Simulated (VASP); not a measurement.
# PtSeS in VASP: settings compared

PtSeS is run at these levels: LDA, PBE, r2SCAN; tasks: single point.

All numbers are computed with VASP 6.6.1; they aren't measurements. Logs are shortened: lines on timing, memory, paths and dates and some standing lists are left out, and cuts for length are marked.

## (1) The cell of the first run

The cell holds a slab with vacuum, 3 atoms: a = 3.620 Å, b = 3.620 Å, c = 29.874 Å, α = 90.00°, β = 90.00°, γ = 120.00°.

## (2) Single point, LDA

INCAR

```
ALGO = Normal ; DIPOL = 0.5 0.5 0.301
EDIFF = 1E-6 ; ENCUT = 400
GGA_COMPAT = False ; IDIPOL = 3
ISIF = 2 ; ISMEAR = 0
LASPH = True ; LCHARG = True
LDIPOL = True ; LELF = True
LREAL = False ; LVACPOTAV = True
LVHAR = True ; LWAVE = False
NBANDS = 18 ; NELM = 120
NELMDL = -8 ; PREC = Accurate
SIGMA = 0.01
```

KPOINTS

```
k-points
0
Gamma
  6 6 1
```

POSCAR

```
PtSeS
1.0
    3.6195637200      0.0000000000      0.0000000000
   -1.8097818600      3.1346341321      0.0000000000
    0.0000000000      0.0000000000     29.8735123864
Pt S Se
1 1 1
Direct
    0.0000000000      0.0000000000      0.3026626539
    0.3333333333      0.6666666667      0.3434503730
    0.6666666667      0.3333333333      0.2576976684
```

Potentials or basis: VASP PAW LDA potentials, release 64 (Pt, S, Se).

Run with:

```bash
$ cat potpaw_LDA.64/Pt/POTCAR potpaw_LDA.64/S/POTCAR potpaw_LDA.64/Se/POTCAR > POTCAR
$ mpirun -np 1 vasp_std > vasp.out
```

OUTCAR:

```text
EDIFF = 1E-6
   ENCUT = 400
   ISIF = 2
   ISMEAR = 0
   LASPH = True
   LREAL = False
   NELM = 120
   NELMDL = -8
   PREC = Accurate

 ion  position               nearest neighbor table
   1  0.000  0.000  0.303-   2 2.42   2 2.42   2 2.42   3 2.48   3 2.48   3 2.48
   2  0.333  0.667  0.343-   1 2.42   1 2.42   1 2.42
   3  0.667  0.333  0.258-   1 2.48   1 2.48   1 2.48

  LATTYP: Found a hexagonal cell.
 ALAT       =     3.6195637200
 C/A-ratio  =     8.2533461758

  Lattice vectors:

 A1 = (   3.6195637200,   0.0000000000,   0.0000000000)
 A2 = (  -1.8097818600,   3.1346341321,   0.0000000000)
 A3 = (   0.0000000000,   0.0000000000,  29.8735123864)

Analysis of symmetry for initial positions (statically):
=====================================================================
 Subroutine PRICEL returns:
 Original cell was already a primitive cell.

 Routine SETGRP: Setting up the symmetry group for a
 hexagonal supercell.

 Subroutine GETGRP returns: Found  6 space group operations
 (whereof  6 operations were pure point group operations)
 out of a pool of 24 trial point group operations.

The static configuration has the point symmetry C_3v.

Analysis of symmetry for dynamics (positions and initial velocities):
=====================================================================
 Subroutine PRICEL returns:
 Original cell was already a primitive cell.

 Routine SETGRP: Setting up the symmetry group for a
 hexagonal supercell.

 Subroutine GETGRP returns: Found  6 space group operations
 (whereof  6 operations were pure point group operations)
 out of a pool of 24 trial point group operations.

The dynamic configuration has the point symmetry C_3v.

 Subroutine INISYM returns: Found  6 space group operations
 (whereof  6 operations are pure point group operations),
 and found     1 'primitive' translations

----------------------------------------------------------------------------------------

                                     Primitive cell

  volume of cell :     338.9451

  direct lattice vectors                    reciprocal lattice vectors
     3.619563720  0.000000000  0.000000000     0.276276391  0.159508248  0.000000000
    -1.809781860  3.134634132  0.000000000     0.000000000  0.319016497  0.000000000
     0.000000000  0.000000000 29.873512386     0.000000000  0.000000000  0.033474470

  length of vectors
     3.619563720  3.619563720 29.873512386     0.319016497  0.319016497  0.033474470

  position of ions in fractional coordinates (direct lattice)
     0.000000000  0.000000000  0.302662654
     0.333333333  0.666666667  0.343450373
     0.666666667  0.333333333  0.257697668

  ion indices of the primitive-cell ions
   primitive index   ion index
                 1           1
                 2           2
                 3           3

----------------------------------------------------------------------------------------

 KPOINTS: k-points

Automatic generation of k-mesh.
 Grid dimensions read from file:
 generate k-points for:    6    6    1

 Generating k-lattice:

  Cartesian coordinates                     Fractional coordinates (reciprocal lattice)
     0.046046065  0.026584708  0.000000000     0.166666667  0.000000000  0.000000000
     0.000000000  0.053169416  0.000000000     0.000000000  0.166666667  0.000000000
     0.000000000  0.000000000  0.033474470     0.000000000  0.000000000  1.000000000

  Length of vectors
     0.053169416  0.053169416  0.033474470

  Shift w.r.t. Gamma in fractional coordinates (k-lattice)
     0.000000000  0.000000000  0.000000000

 Subroutine IBZKPT returns following result:
 ===========================================

 Found      7 irreducible k-points:

 Following reciprocal coordinates:
            Coordinates               Weight
  0.000000  0.000000  0.000000      1.000000
  0.166667  0.000000  0.000000      6.000000
  0.333333  0.000000  0.000000      6.000000
  0.500000  0.000000  0.000000      3.000000
  0.166667  0.166667  0.000000      6.000000
  0.333333  0.166667  0.000000     12.000000
  0.333333  0.333333  0.000000      2.000000
   k-points           NKPTS =      7   k-points in BZ     NKDIM =      7   number of bands    NBANDS=     18
   number of dos      NEDOS =    301   number of ions     NIONS =      3
   total plane-waves  NPLWV = 112896
   dimension x,y,z NGX =    24 NGY =   24 NGZ =  196
   dimension x,y,z NGXF=    48 NGYF=   48 NGZF=  392
   ions per type =               1   1   1
   NGX,Y,Z   is equivalent  to a cutoff of  11.02, 11.02, 10.91 a.u.
   NGXF,Y,Z  is equivalent  to a cutoff of  22.05, 22.05, 21.81 a.u.
 SYSTEM =  unknown system
   PREC   = accura    normal or accurate (medium, high low for compatibility)
   ISTART =      0    job   : 0-new  1-cont  2-samecut
   ICHARG =      2    charge: 1-file 2-atom 10-const
   ISPIN  =      1    spin polarized calculation?
   LNONCOLLINEAR =      F non collinear calculations
   LSORBIT =      F    spin-orbit coupling
   LASPH  =      T    aspherical Exc in radial PAW
   ENCUT  =  400.0 eV  29.40 Ry    5.42 a.u.   5.90  5.90 48.72*2*pi/ulx,y,z
   NELM   =    120;   NELMIN=  2; NELMDL= -8     # of ELM steps
   EDIFF  = 0.1E-05   stopping-criterion for ELM
   LREAL  =      F    real-space projection
   EDIFFG = 0.1E-04   stopping-criterion for IOM
   NSW    =      0    number of steps for IOM
   IBRION =     -1    ionic relax: 0-MD 1-quasi-New 2-CG
   NFREE  =      0    steps in history (QN), initial steepest desc. (CG)
   ISIF   =      2    stress and relaxation
   ISYM   =      2    0-nonsym 1-usesym 2-fastsym
   POTIM  = 0.5000    time-step for ionic-motion
   TEBEG  =    0.0;   TEEND  =   0.0 temperature during run
   PSTRESS=    0.0 pullay stress
   NELECT =      22.0000    total number of electrons
   NUPDOWN=      -1.0000    fix difference up-down
   EMIN   =  10.00;   EMAX   =-10.00  energy-range for DOS
   EFERMI =   0.00;   METHOD = LEGACY
   ISMEAR =     0;   SIGMA  =   0.01  broadening in eV -4-tet -1-fermi 0-gaus
   EFERMI_NEDOS =   21; number of points for ismear=-14 and -15
   IALGO  =     38    algorithm
   IMIX   =      4    mixing-type and parameters
     AMIX     =   0.40;   BMIX     =  1.00
     AMIX_MAG =   1.60;   BMIX_MAG =  1.00
  volume/ion in A,a.u.               =     112.98       762.44
  Fermi-wavevector in a.u.,A,eV,Ry     =   0.657919  1.243287  5.889387  0.432858
  Thomas-Fermi vector in A             =   1.729578
   LORBIT       =      0    0 simple, 1 ext, 2 COOP (PROOUT), +10 PAW based schemes
   GGA     = CA    functional components
   LHFCALC =     F    Hartree Fock is set to
   AEXX    =    0.0000 exact exchange contribution
   IVDW    =     0    specifies the selected vdW correction
   LEPSILON=     F    determine dielectric tensor
   LRPA    =     F    only Hartree local field effects (RPA)
 non-spin polarized calculation
 Gauss-broadening in eV      SIGMA  =   0.01
  energy-cutoff  :      400.00
  volume of cell :      338.95
 maximum number of plane-waves:      6192
 NGX is ok and might be reduce to    24
   NGX = 11   NGY = 11   NGZ = 97

 number of electron      22.0000001 magnetization

 dipolmoment           0.000000      0.000000      0.043210 electrons x Angstroem

 Free energy of the ion-electron system (eV)
  ---------------------------------------------------
  ext. energy  EPLUGINS =         0.00000000
  ---------------------------------------------------
  free energy    TOTEN  =       -17.32105978 eV

  energy without entropy =      -17.32105978  energy(sigma->0) =      -17.32105978

 E-fermi :  -4.1521     XC(G=0):  -2.3072

 val. band max:       -4.2010987429   @ k =   0.1667   0.1667   0.0000
 cond. band min:      -2.5410568731   @ k =   0.3333   0.3333   0.0000
 fundamental gap:      1.6600418698
 Fermi energy:        -4.1520854655

 k-point     1 :       0.0000    0.0000    0.0000
  band No.  band energies     occupation
      1     -18.3053      2.00000
      2     -16.2192      2.00000
      3      -9.5850      2.00000
      4      -9.5850      2.00000
      5      -9.4276      2.00000
      6      -7.1157      2.00000
[... 10 lines left out ...]
     17       1.9290      0.00000
     18       2.3915      0.00000

 k-point     2 :       0.1667    0.0000    0.0000
  band No.  band energies     occupation
      1     -17.9914      2.00000
      2     -16.2499      2.00000
      3      -9.6087      2.00000
      4      -9.4048      2.00000
      5      -9.1050      2.00000
      6      -7.6503      2.00000
[... 10 lines left out ...]
     17       2.3816      0.00000
     18       2.8008      0.00000

 k-point     3 :       0.3333    0.0000    0.0000
  band No.  band energies     occupation
      1     -17.2509      2.00000
      2     -16.3005      2.00000
      3      -9.7658      2.00000
      4      -9.1370      2.00000
      5      -8.9436      2.00000
      6      -8.1546      2.00000
[... 10 lines left out ...]
     17       3.5052      0.00000
     18       3.5815      0.00000

 k-point     4 :       0.5000    0.0000    0.0000
  band No.  band energies     occupation
      1     -16.8312      2.00000
      2     -16.2669      2.00000
      3     -10.5225      2.00000
      4      -9.0949      2.00000
      5      -8.3461      2.00000
      6      -8.0130      2.00000
[... 10 lines left out ...]
     17       4.4693      0.00000
     18       4.8643      0.00000

 k-point     5 :       0.1667    0.1667    0.0000
  band No.  band energies     occupation
      1     -17.4543      2.00000
      2     -16.2926      2.00000
      3      -9.4516      2.00000
      4      -9.3108      2.00000
      5      -8.7797      2.00000
      6      -8.0549      2.00000
[... 10 lines left out ...]
     17       3.1230      0.00000
     18       3.6168      0.00000

 k-point     6 :       0.3333    0.1667    0.0000
  band No.  band energies     occupation
      1     -16.8376      2.00000
      2     -16.2766      2.00000
      3     -10.0422      2.00000
      4      -9.2385      2.00000
      5      -8.5411      2.00000
      6      -7.9575      2.00000
[... 10 lines left out ...]
     17       4.3568      0.00000
     18       4.7610      0.00000

 k-point     7 :       0.3333    0.3333    0.0000
  band No.  band energies     occupation
      1     -16.6673      2.00000
      2     -16.2008      2.00000
      3      -9.5848      2.00000
      4      -9.3877      2.00000
      5      -9.2280      2.00000
      6      -7.8227      2.00000
[... 10 lines left out ...]
     17       4.8733      0.00000
     18       4.9666      0.00000

------------------------ aborting loop because EDIFF is reached ----------------------------------------

 vacuum level on the upper side and lower side of the slab       (xc-potential included)         0.096        -0.362

  FORCE on cell =-STRESS in cart. coord.  units (eV):
  Direction    XX          YY          ZZ          XY          YZ          ZX
  --------------------------------------------------------------------------------------
  -------------------------------------------------------------------------------------
  Total       -1.6242397     -1.6242397     -1.3636526      0.0000000      0.0000000      0.0000000
  in kB       -7.6777034     -7.6777034     -6.4459206      0.0000000      0.0000000      0.0000000
  external PRESSURE =      -7.2671091 kB  Pullay stress =       0.0000000 kB

 VOLUME and BASIS-vectors are now :
 -----------------------------------------------------------------------------
  energy-cutoff  :      400.00
  volume of cell :      338.95
      direct lattice vectors                 reciprocal lattice vectors
     3.619563720  0.000000000  0.000000000     0.276276391  0.159508248  0.000000000
    -1.809781860  3.134634132  0.000000000     0.000000000  0.319016497  0.000000000
     0.000000000  0.000000000 29.873512386     0.000000000  0.000000000  0.033474470

 POSITION                                       TOTAL-FORCE (eV/Angst)
 -----------------------------------------------------------------------------------
      0.00000      0.00000      9.04160         0.000000     -0.000000      0.075324
     -0.00000      2.08976     10.26007        -0.000000     -0.000000     -0.561897
      1.80978      1.04488      7.69833        -0.000000      0.000000      0.486572
 -----------------------------------------------------------------------------------
    total drift:                                0.000000     -0.000000      0.000177

  FREE ENERGIE OF THE ION-ELECTRON SYSTEM (eV)
  ---------------------------------------------------
  free  energy   TOTEN  =       -17.3210597772 eV

  energy  without entropy=      -17.3210597772  energy(sigma->0) =      -17.32105978

 vacuum level on the upper side and lower side of the slab         2.363         1.675
```

It took 2 min on 1 thread of Intel Xeon 8481C, shared host; peak memory 0.26 GiB.

What came out:

```
Free energy                            : -17.3211 eV
Largest force                          : 0.562 eV/Å
Band gap on the k mesh                 : 1.66 eV (least direct gap 1.78 eV)
Ionisation potential of the upper face : 6.56 eV
```

Forces in eV/Å, atoms in the order of the input:
```
Pt   0.000  0.000  0.075
S    0.000  0.000 -0.562
Se   0.000  0.000  0.487
```

Caveat: spin-orbit coupling is left out, which moves the levels of the heavy elements.

## (3) Single point, PBE

INCAR

```
PREC = Accurate
ENCUT = 400
EDIFF = 1E-6
ISMEAR = 0
SIGMA = 0.01
LREAL = False
LASPH = True
NELM = 120
ALGO = Normal
ISIF = 2
LWAVE = False
LCHARG = False
LDIPOL = True
IDIPOL = 3
DIPOL = 0.5 0.5 0.301
GGA = PE
NBANDS = 18
GGA_COMPAT = False
NELMDL = -8
```

KPOINTS

```
Automatic mesh
0
Gamma
  6 6 1
```

POSCAR is that of step 2.

Potentials or basis: VASP PAW PBE potentials, release 64 (Pt, S, Se).

Run with:

```bash
$ cat potpaw_PBE.64/Pt/POTCAR potpaw_PBE.64/S/POTCAR potpaw_PBE.64/Se/POTCAR > POTCAR
$ mpirun -np 1 vasp_std > vasp.out
```

It took 45 s on 1 thread of Intel Xeon 8481C, shared host; peak memory 0.33 GiB.

The run converged. Its results:

- Free energy: -14.8125 eV
- Largest force: 0.189 eV/Å
- Band gap on the k mesh: 1.73 eV (least direct gap 1.85 eV)

Forces in eV/Å, atoms in the order of the input:
```
Pt   0.000  0.000  0.121
S    0.000  0.000  0.067
Se   0.000  0.000 -0.189
```

Levels at points of the mesh, in eV from the valence-band top:
| k point | band 9 | band 10 | band 11 | band 12 | band 13 | band 14 |
| --- | --- | --- | --- | --- | --- | --- |
| (0.00, 0.00, 0.00) | -0.59 | -0.09 | -0.09 | 3.13 | 3.13 | 4.81 |
| (0.50, 0.00, 0.00) | -1.86 | -1.85 | -1.39 | 2.63 | 2.87 | 5.07 |

Caveat: spin-orbit coupling is left out, which moves the levels of the heavy elements.

## (4) Single point, PBE, non-collinear spin, zero start, spin-orbit coupling

INCAR

```
ALGO = Normal
DIPOL = 0.5 0.5 0.301
EDIFF = 1E-6
ENCUT = 400
GGA = PE
GGA_COMPAT = F
IDIPOL = 3
ISIF = 2
ISMEAR = 0
LASPH = T
LCHARG = T
LDIPOL = T
LMAXMIX = 4
LNONCOLLINEAR = T
LORBIT = 11
LORBMOM = T
LREAL = F
LSORBIT = T
LVACPOTAV = T
LVHAR = T
LWAVE = F
MAGMOM = 0 0 0 0 0 0 0 0 0
NBANDS = 35
NELM = 200
NELMDL = -8
PREC = Accurate
SIGMA = 0.01
```

KPOINTS

```
k-points
0
Gamma
  6 6 1
```

POSCAR is that of step 3.

Run with:

```bash
$ cat potpaw_PBE.64/Pt/POTCAR potpaw_PBE.64/S/POTCAR potpaw_PBE.64/Se/POTCAR > POTCAR
$ mpirun -np 1 vasp_ncl > vasp.out
```

Wall time 7.2 min (1 thread of Intel Xeon (Emerald Rapids), shared host); peak memory 0.83 GiB.

Results (log left out):

| Property | Result |
| --- | --- |
| Free energy | -15.2065 eV |
| Largest force | 0.230 eV/Å |
| Net moment | 0.00 μB per cell |
| Valence electrons inside the program's atomic spheres | Pt 9.40; S 3.62; Se 3.81 |

Forces on the atoms (eV/Å):
```
Pt   0.000  0.000  0.132
S    0.000  0.000  0.097
Se   0.000  0.000 -0.230
```

Moments on the atoms (μB; x, y, z):
```
Pt  0.00 0.00 0.00
S   0.00 0.00 0.00
Se  0.00 0.00 0.00
```

## (5) Single point, r2SCAN

POSCAR is that of step 4.

INCAR.step1

```
PREC = Accurate
ENCUT = 440
ISMEAR = 0
SIGMA = 0.01
LREAL = False
LASPH = True
NELM = 120
LDIPOL = True
IDIPOL = 3
DIPOL = 0.5 0.5 0.301
NBANDS = 18
GGA = PE
ALGO = Normal
EDIFF = 1E-5
LWAVE = True
LCHARG = False
GGA_COMPAT = False
NELMDL = -8
```

INCAR.step2

```
PREC = Accurate
ENCUT = 440
EDIFF = 1E-6
ISMEAR = 0
SIGMA = 0.01
LREAL = False
LASPH = True
NELM = 120
ALGO = Normal
ISIF = 2
LWAVE = False
LCHARG = False
LDIPOL = True
IDIPOL = 3
DIPOL = 0.5 0.5 0.301
METAGGA = R2SCAN
LMIXTAU = True
NBANDS = 18
ISTART = 1
GGA_COMPAT = False
```

KPOINTS

```
Automatic mesh
0
Gamma
  6 6 1
```

Run with:

```bash
$ cat potpaw_PBE.64/Pt/POTCAR potpaw_PBE.64/S/POTCAR potpaw_PBE.64/Se/POTCAR > POTCAR
$ cp INCAR.step1 INCAR
$ mpirun -np 1 vasp_std > vasp.out
$ cp INCAR.step2 INCAR
$ mpirun -np 1 vasp_std > vasp.out
```

Run time: 5.6 min. Hardware: 1 thread of Intel Xeon (Emerald Rapids), shared host; peak memory 0.46 GiB.

It converged, with:

| Quantity | Value |
| --- | --- |
| Free energy | -75.0805 eV |
| Largest force | 0.019 eV/Å |
| Band gap on the k mesh | 1.92 eV (least direct gap 2.07 eV) |

Forces in eV/Å, atoms in the order of the input:
```
Pt   0.000  0.000  0.019
S    0.000  0.000 -0.016
Se   0.000  0.000 -0.003
```

Levels at points of the mesh, in eV from the valence-band top:
```
           k point  band 7  band 8  band 9  band 10  band 11  band 12  band 13  band 14  band 15  band 16
(0.00, 0.00, 0.00)   -3.02   -1.22   -0.57    -0.09    -0.09     3.33     3.33     5.54     6.14     6.34
(0.50, 0.00, 0.00)   -2.42   -2.36   -1.95    -1.91    -1.41     2.85     3.07     5.51     7.08     8.66
```

Caveat: the PAW data sets were made with another functional, which shifts forces and pressure a little; spin-orbit coupling is left out, which moves the levels of the heavy elements.

## (6) The runs side by side

| level | potentials or basis | spin | cutoff (eV) | gap on the mesh (eV) | largest force (eV/Å) |
| --- | --- | --- | --- | --- | --- |
| LDA | VASP PAW LDA potentials, release 64 (Pt, S, Se) | off | 400 | 1.66 | 0.56 |
| PBE | VASP PAW PBE potentials, release 64 (Pt, S, Se) | off | 400 | 1.73 | 0.19 |
| PBE | VASP PAW PBE potentials, release 64 (Pt, S, Se) | non-collinear, zero start, SOC | 400 | - | 0.23 |
| r2SCAN | VASP PAW PBE potentials, release 64 (Pt, S, Se) | off | 440 | 1.92 | 0.02 |

Alike in all rows: task single point; cell as given; k mesh 6 × 6 × 1; smearing gaussian 0.01 eV.

Caveats: spin-orbit coupling is left out, which moves the levels of the heavy elements (at least some runs); the PAW data sets were made with another functional, which shifts forces and pressure a little (at least some runs).

Absolute energies hang on the potentials; compare differences alone.
